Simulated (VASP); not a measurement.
Set up this calculation in VASP 6.6.1, as the native input.

* Task: single point
* Functional: PBE
* Potentials or basis: VASP PAW PBE potentials, release 64 (Li_sv, Ta_pv)
* Cutoff: 520 eV
* k mesh: 6 × 6 × 6
* Occupations: gaussian, width 0.1 eV
* Spin: no spin polarisation
* Dipole correction: no
* Further INCAR settings: ALGO = Normal; EDIFF = 1e-06; NBANDS = 18

The structure of Li3Ta lies in POSCAR:

```
Li3Ta
1.0
   -1.8745277393      1.8745277393      4.6776515857
    1.8745277393     -1.8745277393      4.6776515857
    1.8745277393      1.8745277393     -4.6776515857
Li Ta
3 1
Direct
    0.5000000000      0.5000000000      0.0000000000
    0.2500000000      0.7500000000      0.5000000000
    0.7500000000      0.2500000000      0.5000000000
    0.0000000000      0.0000000000      0.0000000000
```

The input as run:

INCAR

```
  PREC = Accurate
  ENCUT = 520
  EDIFF = 1E-6
  ISMEAR = 0
  SIGMA = 0.1
  LREAL = F
  LASPH = T
  NELM = 80
  ALGO = Normal
  ISIF = 2
  LWAVE = F
  LCHARG = F
  GGA = PE
  NBANDS = 18
```

KPOINTS

```
regular mesh
0
Gamma
  6 6 6
```

Potentials or basis: VASP PAW PBE potentials, release 64 (Li_sv, Ta_pv).

The run is started by

```console
$ cat potpaw_PBE.64/Li_sv/POTCAR potpaw_PBE.64/Ta_pv/POTCAR > POTCAR
$ mpirun -np 1 vasp_std > vasp.out
```

Results of the run:

The band gap on the k mesh is zero (bands 10 and 11 overlap by 0.49 eV).

Caveat: spin-orbit coupling is left out, which moves the levels of the heavy elements.

It took 89 s on 1 thread of Oxide Virtual Turin-like Processor, on a shared host, peak memory 0.21 GiB.
